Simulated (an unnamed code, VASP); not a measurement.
**TiO2 in VASP and in the unnamed code**

The input INCAR:

```
ALGO = Normal
EDIFF = 1E-6
ENCUT = 520
GGA = PE
ISIF = 2
ISMEAR = -1
LASPH = True
LCHARG = True
LELF = True
LREAL = False
LVHAR = True
LWAVE = False
NBANDS = 33
NELM = 100
PREC = Accurate
SIGMA = 0.05
```

Contents of KPOINTS:

```
k-points
0
Gamma
  7 7 10
```

The input POSCAR:

```
TiO2
1.0
    4.5940000000     -0.0689100000     -0.0689100000
   -0.0689100000      4.5940000000     -0.0689100000
   -0.0443850000     -0.0443850000      2.9590000000
Ti O
2 4
Direct
    0.0000000000      0.0000000000      0.0000000000
    0.5000000000      0.5000000000      0.5000000000
    0.3060000000      0.3060000000      0.0000000000
    0.1940000000      0.8060000000      0.5000000000
    0.6940000000      0.6940000000      0.0000000000
    0.8060000000      0.1940000000      0.5000000000
```

Input for the unnamed code:

```yaml
crystal:
  lattice:
    - [4.594, -0.06891, -0.06891]
    - [-0.06891, 4.594, -0.06891]
    - [-0.044385, -0.044385, 2.959]
  atoms:
    - { symbol: Ti, position: [0.0, 0.0, 0.0] }
    - { symbol: Ti, position: [0.5, 0.5, 0.5] }
    - { symbol: O, position: [0.306, 0.306, 0.0] }
    - { symbol: O, position: [0.194, 0.806, 0.5] }
    - { symbol: O, position: [0.694, 0.694, 0.0] }
    - { symbol: O, position: [0.806, 0.194, 0.5] }
kpoints:
  mp_grid: { grid: [7, 7, 10] }
  band_path:
    path:
      - [0.0, 0.0, 0.0]
      - [0.0, 0.0, 0.5]
      - [-0.4912571888, 0.4912571888, 0.5]
      - [-0.5087428112, -0.4912571888, 0.5]
      - [-0.5, -0.5, 0.5]
      - [0.0, 0.0, 0.0]
      - [-0.5, 0.5, 0.0]
      - [-0.5, 0.0, 0.5]
      - [0.0, 0.0, 0.0]
    npoints: 5
scf:
  occupations: { method: fermi_dirac, width: 0.05 }
hamiltonian:
  xc: pbe
  pseudopotentials: { kind: all_electron, lapw: { basis_error: 0.0005 } }
output:
  forces: true
  stress: true
  eigenvalues: true
```

Change from the starting cell: equal xy, yz and zx shear strains of -3 %.

Alike in both runs: task single point; functional PBE; k mesh 7 × 7 × 10; occupations fermi-dirac, width 0.05 eV; no spin polarisation.

|  | VASP | unnamed code |
| --- | --- | --- |
| version | VASP 6.6.1 | unnamed code |
| potentials or method | VASP PAW PBE potentials, release 64 (Ti_sv, O), cutoff 520 eV | all-electron LAPW, scalar-relativistic |

|  | VASP | unnamed code | unnamed code less VASP |
| --- | --- | --- | --- |
| gap on the k mesh at the Fermi level (eV) | 1.91 | 1.93 | +0.020 |
| pressure (GPa) | 6.8 | 6.1 | -0.70 |
| traceless stress, the component that is largest in VASP (GPa) | 7.06 | 7.00 | -0.065 |
| rms of the force components (eV/Å) | 0.190 | 0.176 | -0.0142 |

Atom by atom the forces differ by 0.015 eV/Å (rms over components). The unnamed code ran all-electron here, and VASP with PAW potentials.

Cost of the runs:

- unnamed code: 186 s of wall time on 2 threads of an Arm Neoverse V1, started by `dft run input.yaml --threads 2 --pin off --max-ram 6144MiB --backend cpu --events-out ev --progress --plain --runs-dir out`.

Each time is that of a single run on a shared host, so it is rough. A time includes anything else that the run computed. The unnamed code was a development build. These times show the scale of the cost.
